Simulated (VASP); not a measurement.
# Au (P6_3/mmc) in VASP: a series of runs, part 3 of 3

VASP 6.6.1.

## (6) Electric field gradients, LDA (zz strain of -1 %)

Input file INCAR:

```
PREC = Accurate
ENCUT = 400
EDIFF = 1E-8
ISMEAR = -1
SIGMA = 0.03
LREAL = False
LASPH = True
NELM = 120
ALGO = Normal
ISIF = 2
LWAVE = False
LCHARG = False
GGA = CA
LEFG = True
NBANDS = 18
GGA_COMPAT = False
```

Input file KPOINTS:

```
regular mesh
0
Gamma
  14 14 8
```

Input file POSCAR:

```
Au
1.0
    2.8999984104      0.0000000000      0.0000000000
   -1.4499992052      2.5114722944      0.0000000000
    0.0000000000      0.0000000000      4.8312000000
Au
2
Direct
    0.3333333333      0.6666666667      0.7500000000
    0.6666666667      0.3333333333      0.2500000000
```

Potentials or basis: VASP PAW LDA potentials, release 64 (Au).

Launch:

```console
cat potpaw_LDA.64/Au/POTCAR > POTCAR
mpirun -np 1 vasp_std > vasp.out
```

OUTCAR:

```text
PREC = Accurate
   ENCUT = 400
   EDIFF = 1E-8
   ISMEAR = -1
   LREAL = False
   LASPH = True
   NELM = 120
   ISIF = 2
   GGA = CA

 ion  position               nearest neighbor table
   1  0.333  0.667  0.750-   2 2.94   2 2.94   2 2.94   2 2.94   2 2.94   2 2.94
   2  0.667  0.333  0.250-   1 2.94   1 2.94   1 2.94   1 2.94   1 2.94   1 2.94

  LATTYP: Found a hexagonal cell.
 ALAT       =     2.8999984104
 C/A-ratio  =     1.6659319476

  Lattice vectors:

 A1 = (   2.8999984104,   0.0000000000,   0.0000000000)
 A2 = (  -1.4499992052,   2.5114722944,   0.0000000000)
 A3 = (   0.0000000000,   0.0000000000,   4.8312000000)

Analysis of symmetry for initial positions (statically):
=====================================================================
 Subroutine PRICEL returns:
 Original cell was already a primitive cell.

 Routine SETGRP: Setting up the symmetry group for a
 hexagonal supercell.

 Subroutine GETGRP returns: Found 24 space group operations
 (whereof 12 operations were pure point group operations)
 out of a pool of 24 trial point group operations.

The static configuration has the point symmetry D_3d.
 The point group associated with its full space group is D_6h.

Analysis of symmetry for dynamics (positions and initial velocities):
=====================================================================
 Subroutine PRICEL returns:
 Original cell was already a primitive cell.

 Routine SETGRP: Setting up the symmetry group for a
 hexagonal supercell.

 Subroutine GETGRP returns: Found 24 space group operations
 (whereof 12 operations were pure point group operations)
[... 152 lines left out ...]

 val. band max:        8.6830322849   @ k =   0.3571   0.1429   0.2500
 cond. band min:       8.7081266939   @ k =   0.5000  -0.0000   0.3750
 fundamental gap:      0.0250944090
 Fermi energy:         8.7053700122

 k-point     1 :       0.0000    0.0000    0.0000
  band No.  band energies     occupation
      1      -0.8288      2.00000
      2       1.6237      2.00000
      3       4.0855      2.00000
      4       4.3203      2.00000
      5       4.3203      2.00000
      6       4.6262      2.00000
[... 481 lines left out ...]
      5       4.1286      2.00000
      6       4.2639      2.00000
[... 10 lines left out ...]
     17      19.6067      0.00000
     18      19.8628      0.00000

 [... further k-points ...]
[... 5 lines left out ...]
  --------------------------------------------------------------------------------------
  -------------------------------------------------------------------------------------
  Total       -2.0002696     -2.0002696     -1.9621934      0.0000000      0.0000000      0.0000000
  in kB      -91.0789339    -91.0789339    -89.3451979      0.0000000      0.0000000      0.0000000
  external PRESSURE =     -90.5010219 kB  Pullay stress =       0.0000000 kB

 VOLUME and BASIS-vectors are now :
 -----------------------------------------------------------------------------
  energy-cutoff  :      400.00
  volume of cell :       35.19
      direct lattice vectors                 reciprocal lattice vectors
     2.899998410  0.000000000  0.000000000     0.344827775  0.199086409  0.000000000
    -1.449999205  2.511472294  0.000000000     0.000000000  0.398172818  0.000000000
     0.000000000  0.000000000  4.831200000     0.000000000  0.000000000  0.206987912

 POSITION                                       TOTAL-FORCE (eV/Angst)
 -----------------------------------------------------------------------------------
     -0.00000      1.67431      3.62340         0.000000     -0.000000      0.000000
      1.45000      0.83716      1.20780        -0.000000      0.000000      0.000000
 -----------------------------------------------------------------------------------
    total drift:                               -0.000000      0.000000     -0.000000

  FREE ENERGIE OF THE ION-ELECTRON SYSTEM (eV)
  ---------------------------------------------------
  free  energy   TOTEN  =        -8.8102678440 eV

  energy  without entropy=       -8.8068828340  energy(sigma->0) =       -8.80857534

 Electric field gradients (V/A^2)
---------------------------------------------------------------------
 ion       V_xx      V_yy      V_zz      V_xy      V_xz      V_yz
---------------------------------------------------------------------
   1      -9.155    -9.156    18.311    -0.000     0.000    -0.000
   2      -9.155    -9.156    18.311    -0.000    -0.000     0.000
---------------------------------------------------------------------

 Electric field gradients after diagonalization (V/A^2)
 (convention: |V_zz| > |V_xx| > |V_yy|)
----------------------------------------------------------------------
 ion       V_xx      V_yy      V_zz     asymmetry (V_yy - V_xx)/ V_zz
----------------------------------------------------------------------
   1      -9.156    -9.155    18.311       0.000
   2      -9.156    -9.155    18.311       0.000
----------------------------------------------------------------------

           NMR quadrupolar parameters

 Cq : quadrupolar parameter    Cq=e*Q*V_zz/h
 eta: asymmetry parameters     (V_yy - V_xx)/ V_zz
 Q  : nuclear electric quadrupole moment in mb (millibarn)
----------------------------------------------------------------------
 ion       Cq(MHz)       eta       Q (mb)
----------------------------------------------------------------------
   1       0.044       0.000       1.000
   2       0.044       0.000       1.000
----------------------------------------------------------------------
```

OSZICAR:

```text
N       E                     dE             d eps       ncg     rms          rms(c)
DAV:   1     0.101273641282E+03    0.10127E+03   -0.99629E+03  4338   0.954E+02
DAV:   2    -0.781574020987E+01   -0.10909E+03   -0.10438E+03  4608   0.229E+02
DAV:   3    -0.946637128490E+01   -0.16506E+01   -0.16423E+01  5086   0.285E+01
DAV:   4    -0.947304323506E+01   -0.66720E-02   -0.66714E-02  4802   0.195E+00
DAV:   5    -0.947310357949E+01   -0.60344E-04   -0.60344E-04  4826   0.194E-01    0.123E+01
DAV:   6    -0.885398481100E+01    0.61912E+00   -0.12063E+00  4450   0.992E+00    0.781E+00
DAV:   7    -0.881598810100E+01    0.37997E-01   -0.82837E-02  4850   0.254E+00    0.351E+00
DAV:   8    -0.881028340828E+01    0.57047E-02   -0.77840E-03  4544   0.769E-01    0.372E-01
DAV:   9    -0.881026473256E+01    0.18676E-04   -0.61790E-05  4790   0.717E-02    0.116E-02
DAV:  10    -0.881026778461E+01   -0.30520E-05   -0.16424E-06  4860   0.111E-02    0.267E-03
DAV:  11    -0.881026783993E+01   -0.55320E-07   -0.15915E-07  4970   0.307E-03    0.740E-04
DAV:  12    -0.881026784402E+01   -0.40895E-08   -0.15943E-09  2626   0.332E-04
   1 F= -.88102678E+01 E0= -.88085753E+01  d E =-.338501E-02
```

stdout:

```text
POSCAR found type information on POSCAR Au
 POSCAR found :  1 types and       2 ions
 scaLAPACK will be used
 LDA part: xc-table for (Slater(with rela. corr.)+CA(PZ))
 , standard interpolation
 POSCAR, INCAR and KPOINTS ok, starting setup
 FFT: planning ... GRIDC
 FFT: planning ... GRID_SOFT
 FFT: planning ... GRID
 WAVECAR not read
 entering main loop
ion   1

ion   2
```

Run time: 41 s. Hardware: 1 thread of Intel Xeon 8481C, shared host; peak memory 0.16 GiB.

What came out:

- Free energy: -8.8103 eV
- Pressure: -9.1 GPa
- Band gap on the k mesh: zero (bands 11 and 12 overlap by 6.34 eV)
- Largest electric field gradient by atom: Au +18.3 V/Å²

Stress tensor (GPa, compression positive):
```
-9.11  0.00  0.00
 0.00 -9.11  0.00
 0.00  0.00 -8.93
```

Levels at points of the mesh, in eV from the Fermi level:
```csv
k point,band 7,band 8,band 9,band 10,band 11,band 12,band 13,band 14,band 15,band 16
"(0.00, 0.00, 0.00)",-4.08,-3.46,-3.46,-2.11,-2.11,-0.95,2.64,14.58,15.82,16.74
"(0.50, 0.00, 0.00)",-3.57,-1.87,-1.84,-1.66,0.37,1.49,5.71,7.16,7.22,10.11
"(0.00, 0.00, 0.50)",-4.43,-4.43,-2.56,-2.56,-2.56,-2.56,10.61,10.61,14.84,14.84
"(0.50, 0.00, 0.50)",-2.33,-2.33,-1.73,-1.73,0.52,0.52,3.80,3.80,13.18,13.18
```

Electric field gradients, principal values (V/Å²):
```tsv
atom	least	middle	greatest (by size)
1 Au	-9.155	-9.156	18.311
2 Au	-9.155	-9.156	18.311
```

Caveat: the cell differs from its parent crystal (zz strain of -1 %); the cell stands under tension; without QUAD_EFG the Cq values of the log hold for a quadrupole moment of 1 mb, not for the nuclei; spin-orbit coupling is left out, which moves the levels of the heavy elements.

## (7) The runs side by side

```tsv
cell	gap on the mesh (eV)	pressure (GPa)
a = 2.900, b = 2.900, c = 4.929 Å, angles 90.0, 90.0, 120.0°, 2 atoms	none	-11.4
a = 2.958, b = 2.958, c = 4.880 Å, angles 90.0, 90.0, 120.0°, 2 atoms	none	-14.7
a = 2.871, b = 2.871, c = 4.880 Å, angles 90.0, 90.0, 120.0°, 2 atoms	none	-7.5
a = 2.900, b = 2.900, c = 4.782 Å, angles 90.0, 90.0, 120.0°, 2 atoms	none	-7.6
a = 2.900, b = 2.900, c = 4.831 Å, angles 90.0, 90.0, 120.0°, 2 atoms	none	-9.1
```

Alike in all rows: task electric field gradients; level LDA; potentials or basis VASP PAW LDA potentials, release 64 (Au); no spin polarisation; k mesh 14 × 14 × 8; cutoff (eV) 400; smearing fermi-dirac 0.03 eV.

Caveats: the cell stands under tension; spin-orbit coupling is left out, which moves the levels of the heavy elements.

Total energies depend on the potentials used, so only differences within one code and one set of settings carry meaning.

The gap in the log of VASP goes by the Fermi energy; the results here count the filled bands.